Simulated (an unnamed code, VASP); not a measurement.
# One calculation of Ag, two programs

The input INCAR:

```
SYSTEM = Ag
PREC = Accurate
ENCUT = 520
EDIFF = 1E-7
ISMEAR = 0
SIGMA = 0.15
LREAL = .False.
LASPH = .True.
NELM = 80
ALGO = Normal
ISIF = 2
LWAVE = .False.
LCHARG = .False.
GGA = PE
NBANDS = 12
```

File KPOINTS:

```
Automatic mesh
0
Gamma
  20 20 20
  0 0 0
```

POSCAR

```
Ag
1.0
    0.0000000000      1.9818070000      1.9818070000
    1.9818070000      0.0000000000      1.9818070000
    1.9818070000      1.9818070000      0.0000000000
Ag
1
Direct
    0.0000000000      0.0000000000      0.0000000000
```

Input for the unnamed code:

```yaml
crystal:
  lattice:
    - [0.0, 1.981807, 1.981807]
    - [1.981807, 0.0, 1.981807]
    - [1.981807, 1.981807, 0.0]
  atoms:
    - { symbol: Ag, position: [0.0, 0.0, 0.0] }
basis:
  ecutwfc: 420
kpoints:
  mp_grid: { grid: [20, 20, 20] }
hamiltonian:
  xc: pbe
scf:
  occupations: { method: gaussian, width: 0.15 }
output:
  forces: true
  stress: true
  eigenvalues: true
```

Change from the starting cell: strain -0.030 along x and y, -0.030 along z, atoms carried along.

Alike in both runs: task single point; functional PBE; k mesh 20 × 20 × 20; occupations gaussian, width 0.15 eV; no spin polarisation.

|  | VASP | unnamed code |
| --- | --- | --- |
| version | VASP 6.6.1 | unnamed code |
| potentials or method | VASP PAW PBE potentials, release 64 (Ag) | scalar-relativistic, plane waves, PAW |
| plane-wave cutoff (eV) | 520 | 420 |
| valence electrons in the cell | 11 | 19 |

The unnamed code gave:

* gap on the k mesh at the Fermi level (eV): none
* pressure (GPa): 18.5

Estimate VASP's values.

gap on the k mesh at the Fermi level (eV): none; pressure (GPa): 18.2.

A gap of «none» marks a metal or a gap that the smearing closes. VASP's potentials hold 11 valence electrons a cell and the unnamed code's 19, so a difference there can come from the potentials and not from the codes.

How long it took:

- unnamed code: 2.8 s of wall time on 1 thread of an Intel Xeon Platinum 8259CL (Skylake/Cascade Lake), started by `dft run input.yaml --threads 1 --pin off --max-ram 2560MiB --backend cpu --events-out ev --progress --plain --runs-dir out`.

Each run was timed once on a shared host, so it is rough. A run may also have computed things that aren't shown. The unnamed code was a development build. These times show the scale of the cost.
